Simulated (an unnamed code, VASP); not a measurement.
Two plane-wave programs on MoSeS

INCAR

```
ALGO = Normal
DIPOL = 0.5 0.5 0.297
EDIFF = 1E-6
ENCUT = 400
GGA = PE
GGA_COMPAT = F
IDIPOL = 3
ISIF = 2
ISMEAR = -1
LASPH = T
LCHARG = F
LDIPOL = T
LMAXMIX = 4
LNONCOLLINEAR = T
LORBIT = 11
LORBMOM = T
LREAL = F
LSORBIT = T
LWAVE = F
MAGMOM = 0 0 0 0 0 0 0 0 0
NBANDS = 39
NELM = 200
NELMDL = -8
PREC = Accurate
SIGMA = 0.02
```

The input KPOINTS:

```
k-points
0
Gamma
  12 12 1
```

File POSCAR:

```
MoSeS
1.0
    3.2525386376      0.0000000000      0.0000000000
   -1.6262693188      2.8167810870      0.0000000000
    0.0000000000      0.0000000000     30.2913619384
Mo S Se
1 1 1
Direct
    0.0000000000      0.0000000000      0.2996197720
    0.3333333333      0.6666666667      0.3495396330
    0.6666666667      0.3333333333      0.2421838122
```

Input for the unnamed code:

```yaml
crystal:
  lattice:
    - [3.2525386376, 0.0, 0.0]
    - [-1.6262693188, 2.816781087, 0.0]
    - [0.0, 0.0, 30.2913619384]
  atoms:
    - { symbol: Mo, position: [0.0, 0.0, 0.299619772] }
    - { symbol: S, position: [0.3333333333, 0.6666666667, 0.349539633] }
    - { symbol: Se, position: [0.6666666667, 0.3333333333, 0.2421838122] }
  periodic: [true, true, false]
kpoints:
  mp_grid: { grid: [12, 12, 1] }
  band_path:
    path:
      - [0.0, 0.0, 0.0]
      - [0.5, 0.0, 0.0]
      - [0.3333333333, 0.3333333333, 0.0]
      - [0.2, 0.2, 0.0]
      - [0.3, 0.3, 0.0]
    npoints: 1
hamiltonian:
  xc: pbe
scf:
  occupations: { method: fermi_dirac, width: 0.02 }
  n_extra_bands: 8
magnetization:
  noncollinear: true
  spin_orbit: true
output:
  forces: true
  stress: true
  eigenvalues: true
```

Alike in both runs: task single point; functional PBE; k mesh 12 × 12 × 1; occupations fermi-dirac, width 0.02 eV; non-collinear spin, spin-orbit coupling.

|  | VASP | unnamed code |
| --- | --- | --- |
| version | VASP 6.6.1 | unnamed code |
| potentials or method | VASP PAW PBE potentials, release 64 (Mo_sv, S, Se) | plane waves, PAW |
| plane-wave cutoff (eV) | 400 | 420 |
| valence electrons in the cell | 26 | 36 |

The unnamed code gave:

```
rms of the force components (eV/Å) : 0.140
net moment per atom (μB)           : 0.00
```

Estimate VASP's values.

rms of the force components (eV/Å): 0.153; net moment per atom (μB): 0.00.

Atom by atom the forces differ by 0.018 eV/Å (rms over components). VASP's potentials hold 26 valence electrons a cell and the unnamed code's 36, so a difference there can come from the potentials and not from the codes.
